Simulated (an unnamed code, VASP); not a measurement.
Two plane-wave programs on Rb2H3

Contents of INCAR:

```
PREC     = Accurate       # precision mode
ENCUT    = 600            # plane-wave cutoff, eV
EDIFF    = 1E-6           # SCF threshold, eV
ISMEAR   = 0              # smearing method
SIGMA    = 0.1            # smearing width, eV
LREAL    = F              # projectors in reciprocal space
LASPH    = T              # aspherical terms in the spheres
NELM     = 60             # most SCF steps
ALGO     = Normal         # electronic algorithm
ISIF     = 3              # what is computed and relaxed
LWAVE    = F              # write WAVECAR
LCHARG   = F              # write CHGCAR
GGA      = PE             # functional
IBRION   = 2              # ionic algorithm
NSW      = 90             # ionic steps
EDIFFG   = -0.04          # ionic threshold
```

The input KPOINTS:

```
Automatic mesh
0
Gamma
  6 6 2
```

Contents of POSCAR:

```
Rb2H3
1.0
    3.9670719900      0.0000000000      0.0000000000
   -1.9835359900      3.4355851200      0.0000000000
    0.0000000000      0.0000000000      7.7780381300
Rb H
2 3
Direct
    0.6666666700      0.3333333300      0.3116585200
    0.6666666700      0.3333333300      0.6883414800
    0.0000000000      0.0000000000      0.4246133500
    0.0000000000      0.0000000000      0.5753866500
    0.6666666700      0.3333333300      0.0000000000
```

Input for the unnamed code:

```yaml
crystal:
  lattice:
    - [3.96707199, 0.0, 0.0]
    - [-1.98353599, 3.43558512, 0.0]
    - [0.0, 0.0, 7.77803813]
  atoms:
    - { symbol: Rb, position: [0.66666667, 0.33333333, 0.31165852] }
    - { symbol: Rb, position: [0.66666667, 0.33333333, 0.68834148] }
    - { symbol: H, position: [0.0, 0.0, 0.42461335] }
    - { symbol: H, position: [0.0, 0.0, 0.57538665] }
    - { symbol: H, position: [0.66666667, 0.33333333, 0.0] }
basis:
  ecutwfc: 420
kpoints:
  mp_grid: { grid: [6, 6, 2] }
hamiltonian:
  xc: pbe
scf:
  occupations: { method: gaussian, width: 0.1 }
  lower_state_search: "off"
output:
  forces: true
  stress: true
  eigenvalues: true
relax:
  adjacent_minimum: "off"
  f_tol: 0.04
  max_steps: 70
  cell: { stress_tol: 0.4 }
```

Alike in both runs: task relaxation of cell and atoms; functional PBE; k mesh 6 × 6 × 2; occupations gaussian, width 0.1 eV; no spin polarisation.

|  | VASP | unnamed code |
| --- | --- | --- |
| version | VASP 6.6.1 | unnamed code |
| potentials or method | VASP PAW PBE potentials, release 64 (Rb_sv, H) | scalar-relativistic, plane waves, PAW |
| plane-wave cutoff (eV) | 600 | 420 |
| valence electrons in the cell | 21 | 21 |

The unnamed code gave:

| Quantity | Value |
| --- | --- |
| gap on the k mesh at the Fermi level, each at its own relaxed structure (eV) | none |
| relaxed volume (Å³/atom) | 61.32 |
| relaxed length of the cell vector where the two differ most in proportion (Å) | 13.424 |

Question: What did VASP give for the same quantities?

Answer: gap on the k mesh at the Fermi level, each at its own relaxed structure (eV): none; relaxed volume (Å³/atom): 50.67; relaxed length of the cell vector where the two differ most in proportion (Å): 12.141.

A gap of «none» marks a metal or a gap that the smearing closes. One of these differences is far larger than is usual between the two programs; its cause wasn't traced.

The k mesh is coarse, so the values compare programs but aren't converged. Noted on VASP's run: the volume moved by over 15 %.

Cost of the runs:

- unnamed code: 33 s of wall time on 1 thread of an AMD EPYC 9R45 (Zen 5), started by `dft run input.yaml --threads 1 --pin off --max-ram 2048MiB --backend cpu --events-out ev --progress --plain --runs-dir out`.

Each run was timed once on a shared host, so it is rough. The unnamed code's time covers its whole relaxation, of 27 steps. The unnamed code was a development build. These times show the scale of the cost.
